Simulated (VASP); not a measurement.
The system is RbCl.

```xyz
2
Lattice="0.0000 3.2740 3.2740 3.2740 0.0000 3.2740 3.2740 3.2740 0.0000" Properties=species:S:1:pos:R:3 pbc="T T T"
Rb    0.0000    0.0000    0.0000
Cl    3.2740    3.2740    3.2740
```

Base run:

```yaml
Program: VASP 6.6.1
Functional: PBE-based global hybrid with 30 % exact exchange
Potentials_or_basis: VASP PAW PBE potentials, release 64 (Rb_sv, Cl)
Cutoff: 400 eV
k_mesh: 4 × 4 × 4
Occupations: gaussian, width 0.01 eV
Spin: no spin polarisation
```

Its results: band gap on the k mesh 7.52 eV; pressure 0.7 GPa.

Q: The run is repeated on the same cell with these changes: functional from PBE-based global hybrid with 30 % exact exchange to PBE-based global hybrid with 15 % exact exchange; share of exact exchange from 0.3 to 0.15. What comes out?

A: Band gap on the k mesh 6.27 eV; pressure 0.9 GPa.

Caveats: the PAW data sets were made with another functional, which shifts forces and pressure a little.

Of two timed runs behind this (inputs of 2 atoms), the shorter took 3.1 min of wall time and the longer 3.6 min, on one MPI rank of Intel Xeon Platinum 8375C (Ice Lake). Launch command: `mpirun -np 1 vasp_std > vasp.out`. The hosts were shared with other jobs.
